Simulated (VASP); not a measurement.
# CrO2 in VASP: further runs

CrO2 is run at these levels: PBE, PBEsol, LDA, r2SCAN; tasks: relaxation of cell and atoms.

Everything below comes from runs of VASP 6.6.1. Logs are shortened: lines on timing, memory, paths and dates and some standing lists are left out, and cuts for length are marked.

## (1) The cell of the first run

The cell holds a slab with vacuum, 3 atoms: a = 2.568 Å, b = 2.568 Å, c = 18.000 Å, α = 90.00°, β = 90.00°, γ = 120.00°.

## (2) Relaxation of cell and atoms, PBE

Input file INCAR:

```
PREC     = Accurate       # precision mode
ENCUT    = 700            # plane-wave cutoff, eV
EDIFF    = 1E-7           # SCF threshold, eV
ISMEAR   = -1             # smearing method
SIGMA    = 0.02           # smearing width, eV
LREAL    = False          # projectors in reciprocal space
LASPH    = True           # aspherical terms in the spheres
NELM     = 120            # most SCF steps
ALGO     = Normal         # electronic algorithm
ISIF     = 3              # what is computed and relaxed
LWAVE    = False          # write WAVECAR
LCHARG   = False          # write CHGCAR
LDIPOL   = True         
IDIPOL   = 3            
DIPOL    = 0.5 0.5 0.500
GGA      = PE             # functional
IBRION   = 2              # ionic algorithm
NSW      = 80             # ionic steps
EDIFFG   = -0.005         # ionic threshold
GGA_COMPAT= False        
NELMIN   = 4            
NELMDL   = -8           
LATTICE_CONSTRAINTS= .TRUE. .TRUE. .FALSE.
```

Input file KPOINTS:

```
regular mesh
0
Gamma
  12 12 1
```

Input file POSCAR:

```
CrO2
1.0
    2.5680492200      0.0000000000      0.0000000000
   -1.2840246100      2.2239958627      0.0000000000
    0.0000000000      0.0000000000     18.0000000000
Cr O
1 2
Direct
    0.3333333333      0.6666666667      0.5000000000
    0.6666666667      0.3333333333      0.5696496289
    0.6666666667      0.3333333333      0.4303503711
```

Potentials or basis: VASP PAW PBE potentials, release 64 (Cr_pv, O).

Launch:

```console
cat potpaw_PBE.64/Cr_pv/POTCAR potpaw_PBE.64/O/POTCAR > POTCAR
mpirun -np 1 vasp_std > vasp.out
```

OUTCAR:

```text
PREC = Accurate
   ENCUT = 700
   EDIFF = 1E-7
   ISMEAR = -1
   LREAL = False
   LASPH = True
   NELM = 120
   ISIF = 3
   GGA = PE
   IBRION = 2
   NSW = 80
   EDIFFG = -0.005
   NELMIN = 4
   NELMDL = -8

 ion  position               nearest neighbor table
   1  0.333  0.667  0.500-   2 1.94   3 1.94   2 1.94   3 1.94   2 1.94   3 1.94
   2  0.667  0.333  0.570-   1 1.94   1 1.94   1 1.94
   3  0.667  0.333  0.430-   1 1.94   1 1.94   1 1.94

  LATTYP: Found a hexagonal cell.
 ALAT       =     2.5680492200
 C/A-ratio  =     7.0092114512

  Lattice vectors:

 A1 = (   2.5680492200,   0.0000000000,   0.0000000000)
 A2 = (  -1.2840246100,   2.2239958627,   0.0000000000)
 A3 = (   0.0000000000,   0.0000000000,  18.0000000000)

Analysis of symmetry for initial positions (statically):
=====================================================================
 Subroutine PRICEL returns:
 Original cell was already a primitive cell.

 Routine SETGRP: Setting up the symmetry group for a
 hexagonal supercell.

 Subroutine GETGRP returns: Found 12 space group operations
 (whereof 12 operations were pure point group operations)
 out of a pool of 24 trial point group operations.

The static configuration has the point symmetry D_3h.

Analysis of symmetry for dynamics (positions and initial velocities):
=====================================================================
 Subroutine PRICEL returns:
 Original cell was already a primitive cell.

 Routine SETGRP: Setting up the symmetry group for a
 hexagonal supercell.

 Subroutine GETGRP returns: Found 12 space group operations
 (whereof 12 operations were pure point group operations)
 out of a pool of 24 trial point group operations.

The dynamic configuration has the point symmetry D_3h.

 Subroutine INISYM returns: Found 12 space group operations
 (whereof 12 operations are pure point group operations),
 and found     1 'primitive' translations

----------------------------------------------------------------------------------------

                                     Primitive cell

  volume of cell :     102.8040

  direct lattice vectors                    reciprocal lattice vectors
     2.568049220  0.000000000  0.000000000     0.389400636  0.224820562  0.000000000
    -1.284024610  2.223995863  0.000000000     0.000000000  0.449641124  0.000000000
     0.000000000  0.000000000 18.000000000     0.000000000  0.000000000  0.055555556

  length of vectors
     2.568049220  2.568049220 18.000000000     0.449641124  0.449641124  0.055555556

  position of ions in fractional coordinates (direct lattice)
     0.333333333  0.666666667  0.500000000
     0.666666667  0.333333333  0.569649629
     0.666666667  0.333333333  0.430350371

  ion indices of the primitive-cell ions
   primitive index   ion index
                 1           1
                 2           2
                 3           3

----------------------------------------------------------------------------------------

 KPOINTS: regular mesh

Automatic generation of k-mesh.
 Grid dimensions read from file:
 generate k-points for:   12   12    1

 Generating k-lattice:

  Cartesian coordinates                     Fractional coordinates (reciprocal lattice)
     0.032450053  0.018735047  0.000000000     0.083333333  0.000000000  0.000000000
     0.000000000  0.037470094  0.000000000     0.000000000  0.083333333  0.000000000
     0.000000000  0.000000000  0.055555556     0.000000000  0.000000000  1.000000000

  Length of vectors
     0.037470094  0.037470094  0.055555556

  Shift w.r.t. Gamma in fractional coordinates (k-lattice)
     0.000000000  0.000000000  0.000000000

 Subroutine IBZKPT returns following result:
 ===========================================

 Found     19 irreducible k-points:

 Following reciprocal coordinates:
            Coordinates               Weight
  0.000000  0.000000  0.000000      1.000000
  0.083333 -0.000000  0.000000      6.000000
  0.166667 -0.000000  0.000000      6.000000
  0.250000  0.000000  0.000000      6.000000
  0.333333  0.000000  0.000000      6.000000
  0.416667  0.000000  0.000000      6.000000
[... 11 lines left out ...]
  0.333333  0.250000  0.000000     12.000000
  0.333333  0.333333  0.000000      2.000000
   k-points           NKPTS =     19   k-points in BZ     NKDIM =     19   number of bands    NBANDS=     16
   number of dos      NEDOS =    301   number of ions     NIONS =      3
   total plane-waves  NPLWV =  92160
   dimension x,y,z NGX =    24 NGY =   24 NGZ =  160
   dimension x,y,z NGXF=    48 NGYF=   48 NGZF=  320
   ions per type =               1   2
   NGX,Y,Z   is equivalent  to a cutoff of  15.54, 15.54, 14.78 a.u.
   NGXF,Y,Z  is equivalent  to a cutoff of  31.07, 31.07, 29.55 a.u.
 SYSTEM =  unknown system
   PREC   = accura    normal or accurate (medium, high low for compatibility)
   ISTART =      0    job   : 0-new  1-cont  2-samecut
   ICHARG =      2    charge: 1-file 2-atom 10-const
   ISPIN  =      1    spin polarized calculation?
   LNONCOLLINEAR =      F non collinear calculations
   LSORBIT =      F    spin-orbit coupling
   LASPH  =      T    aspherical Exc in radial PAW
   ENCUT  =  700.0 eV  51.45 Ry    7.17 a.u.   5.54  5.54 38.83*2*pi/ulx,y,z
   NELM   =    120;   NELMIN=  4; NELMDL= -8     # of ELM steps
   EDIFF  = 0.1E-06   stopping-criterion for ELM
   LREAL  =      F    real-space projection
   EDIFFG = -.5E-02   stopping-criterion for IOM
   NSW    =     80    number of steps for IOM
   IBRION =      2    ionic relax: 0-MD 1-quasi-New 2-CG
   NFREE  =      1    steps in history (QN), initial steepest desc. (CG)
   ISIF   =      3    stress and relaxation
   ISYM   =      2    0-nonsym 1-usesym 2-fastsym
   POTIM  = 0.5000    time-step for ionic-motion
   TEBEG  =    0.0;   TEEND  =   0.0 temperature during run
   PSTRESS=    0.0 pullay stress
   NELECT =      24.0000    total number of electrons
   NUPDOWN=      -1.0000    fix difference up-down
   EMIN   =  10.00;   EMAX   =-10.00  energy-range for DOS
   EFERMI =   0.00;   METHOD = LEGACY
   ISMEAR =    -1;   SIGMA  =   0.02  broadening in eV -4-tet -1-fermi 0-gaus
   EFERMI_NEDOS =   21; number of points for ismear=-14 and -15
   IALGO  =     38    algorithm
   IMIX   =      4    mixing-type and parameters
     AMIX     =   0.40;   BMIX     =  1.00
     AMIX_MAG =   1.60;   BMIX_MAG =  1.00
  volume/ion in A,a.u.               =      34.27       231.25
  Fermi-wavevector in a.u.,A,eV,Ry     =   1.008034  1.904909 13.825330  1.016133
  Thomas-Fermi vector in A             =   2.140876
   LORBIT       =      0    0 simple, 1 ext, 2 COOP (PROOUT), +10 PAW based schemes
   GGA     = PE    functional components
   LHFCALC =     F    Hartree Fock is set to
   AEXX    =    0.0000 exact exchange contribution
   IVDW    =     0    specifies the selected vdW correction
   LEPSILON=     F    determine dielectric tensor
   LRPA    =     F    only Hartree local field effects (RPA)
 conjugate gradient relaxation of ions
 non-spin polarized calculation
  energy-cutoff  :      700.00
  volume of cell :      102.80
 maximum number of plane-waves:      4397
 NGX is ok and might be reduce to    24
   NGX = 11   NGY = 11   NGZ = 77

--------------------------------------- Ionic step        1  -------------------------------------------

 number of electron      23.9999994 magnetization

 Free energy of the ion-electron system (eV)
  ---------------------------------------------------
  ext. energy  EPLUGINS =         0.00000000
  ---------------------------------------------------
  free energy    TOTEN  =       -24.39414998 eV

  energy without entropy =      -24.39414998  energy(sigma->0) =      -24.39414998

------------------------ aborting loop because EDIFF is reached ----------------------------------------

  FORCE on cell =-STRESS in cart. coord.  units (eV):
  Direction    XX          YY          ZZ          XY          YZ          ZX
  --------------------------------------------------------------------------------------
  -------------------------------------------------------------------------------------
  Total        1.1485273      1.1485273     -5.8988012      0.0000000      0.0000000     -0.0000000
  in kB       17.8995484     17.8995484    -91.9315361      0.0000000      0.0000000     -0.0000000
  external PRESSURE =     -18.7108131 kB  Pullay stress =       0.0000000 kB
[... 203 lines left out ...]
  FREE ENERGIE OF THE ION-ELECTRON SYSTEM (eV)
  ---------------------------------------------------
  free  energy   TOTEN  =       -24.6458235480 eV

  energy  without entropy=      -24.6458232306  energy(sigma->0) =      -24.64582339

 dipolmoment           0.000000      0.000000      0.000000 electrons x Angstroem

--------------------------------------- Ionic step        7  -------------------------------------------

 number of electron      24.0000005 magnetization

 dipolmoment           0.000000      0.000000     -0.000000 electrons x Angstroem

 Free energy of the ion-electron system (eV)
  ---------------------------------------------------
  ext. energy  EPLUGINS =         0.00000000
  ---------------------------------------------------
  free energy    TOTEN  =       -24.64583590 eV

  energy without entropy =      -24.64583552  energy(sigma->0) =      -24.64583571

 E-fermi :  -3.6963     XC(G=0):  -3.6445

 val. band max:       -3.8899278069   @ k =   0.0000   0.0000   0.0000
 cond. band min:      -3.4887877098   @ k =   0.3333   0.3333   0.0000
 fundamental gap:      0.4011400971
 Fermi energy:        -3.6962550856

 k-point     1 :       0.0000    0.0000    0.0000
  band No.  band energies     occupation
      1     -48.2242      2.00000
      2     -48.0162      2.00000
      3     -48.0162      2.00000
      4     -24.3462      2.00000
      5     -22.5835      2.00000
      6     -10.8235      2.00000
[... 8 lines left out ...]
     15      -2.1958      0.00000
     16      -2.1958      0.00000
[... 327 lines left out ...]
      2     -48.3842      2.00000
      3     -48.0810      2.00000
      4     -22.5780      2.00000
      5     -22.1024      2.00000
      6     -10.8134      2.00000
[... 8 lines left out ...]
     15      -1.2233      0.00000
     16      -0.7744      0.00000

------------------------ aborting loop because EDIFF is reached ----------------------------------------

 vacuum level on the upper side and lower side of the slab       (xc-potential included)        -0.083        -0.083

  FORCE on cell =-STRESS in cart. coord.  units (eV):
  Direction    XX          YY          ZZ          XY          YZ          ZX
  --------------------------------------------------------------------------------------
  -------------------------------------------------------------------------------------
  Total       -0.0144881     -0.0144881     -0.0878191     -0.0000000      0.0000000      0.0000000
  in kB       -0.2164644     -0.2164644     -1.3120883     -0.0000000      0.0000000      0.0000000
  external PRESSURE =      -0.5816724 kB  Pullay stress =       0.0000000 kB

 VOLUME and BASIS-vectors are now :
 -----------------------------------------------------------------------------
  energy-cutoff  :      700.00
  volume of cell :      107.24
      direct lattice vectors                 reciprocal lattice vectors
     2.622809365 -0.000000000  0.000000000     0.381270562  0.220126661  0.000000000
    -1.311404683  2.271419540  0.000000000     0.000000000  0.440253323  0.000000000
     0.000000000  0.000000000 18.000000000     0.000000000  0.000000000  0.055555556
[... 9 lines left out ...]
  FREE ENERGIE OF THE ION-ELECTRON SYSTEM (eV)
  ---------------------------------------------------
  free  energy   TOTEN  =       -24.6458359000 eV

  energy  without entropy=      -24.6458355165  energy(sigma->0) =      -24.64583571

 reached required accuracy - stopping structural energy minimisation

 vacuum level on the upper side and lower side of the slab         3.331         3.331
```

Wall time 2.7 min (1 thread of Intel Xeon 6975P-C (Granite Rapids), shared host); peak memory 0.31 GiB.

What came out:

```
Free energy                           : -24.6458 eV
Relaxed cell                          : a = 2.623 Å, b = 2.623 Å, c = 18.000 Å, α = 90.00°, β = 90.00°, γ = 120.00°
Space group after relaxing (to 0.1 Å) : P-6m2 (No. 187)
Energy gained by relaxing             : 83.9 meV/atom
Ionic steps                           : 7
Largest force after relaxing          : 0.003 eV/Å
Band gap on the k mesh                : 0.40 eV (least direct gap 1.59 eV)
```

Forces in eV/Å, atoms in the order of the input:
```
Cr   0.000  0.000  0.000
O    0.000  0.000  0.003
O    0.000  0.000 -0.003
```

The path:
```tsv
step	energy change (eV)	largest force (eV/Å)	pressure (GPa)	volume (Å³)
1	0.0000	2.3153	-1.87	102.80
2	-0.2395	0.6192	1.28	106.64
3	-0.2481	0.1050	0.74	106.05
4	-0.2479	0.1426	-0.85	108.35
5	-0.2517	0.0191	-0.07	107.18
6	-0.2517	0.0217	-0.08	107.20
7	-0.2517	0.0032	-0.06	107.24
```

Final structure:
```xyz
3
Lattice="2.6228 0.0000 0.0000 -1.3114 2.2714 0.0000 0.0000 0.0000 18.0000" Properties=species:S:1:pos:R:3 pbc="T T T"
Cr    0.0000    1.5143    9.0000
O     1.3114    0.7571   10.1591
O     1.3114    0.7571    7.8409
```

Caveat: semilocal functionals underestimate gaps, and a narrow one can read as zero; the run has no spin polarisation.

[end of part 1 of 2]
